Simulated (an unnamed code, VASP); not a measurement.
# One calculation of TiOs, two programs

```xyz
2
Lattice="3.0184 0.0000 0.0000 0.0000 3.0184 0.0000 0.0000 0.0000 3.0800" Properties=species:S:1:pos:R:3 pbc="T T T"
Ti    1.5092    1.5092    1.5400
Os    0.0000    0.0000    0.0000
```

Change from the starting cell: equal xx and yy strain of -2 %.

Alike in both runs: task single point; functional PBEsol; k mesh 13 × 13 × 13; occupations fermi-dirac, width 0.03 eV; no spin polarisation.

```csv
,VASP,unnamed code
version,VASP 6.6.1,unnamed code
potentials or method,"VASP PAW PBE potentials, release 64 (Ti_sv, Os), cutoff 520 eV","all-electron LAPW, scalar-relativistic"
```

VASP gave:

| Quantity | Value |
| --- | --- |
| pressure (GPa) | 6.3 |
| traceless stress, the component that is largest in VASP (GPa) | -4.73 |

Problem. Estimate the unnamed code's values.

Solution. Pressure (GPa): 6.3; traceless stress, the component that is largest in VASP (GPa): -4.69.

VASP's potentials were made for PBE, not for PBEsol. The unnamed code ran all-electron here, and VASP with PAW potentials.

Spin-orbit coupling is off throughout.

Cost of the runs:

|  | VASP | unnamed code |
| --- | --- | --- |
| wall time | not given | 59 s |
| run on | 1 core | 1 thread |
| processor | Intel Xeon 6975P-C (Granite Rapids) | Intel Xeon Platinum 8488C (Sapphire Rapids) |
| launch command | `mpirun -np 1 vasp_std > vasp.out` | `dft run input.yaml --threads 1 --pin off --max-ram 3072MiB --backend cpu --events-out ev --progress --plain --runs-dir out` |

Each time is that of a single run on a host shared with other jobs, which can slow it. A run may also have computed things that aren't shown. The unnamed code was a development build.
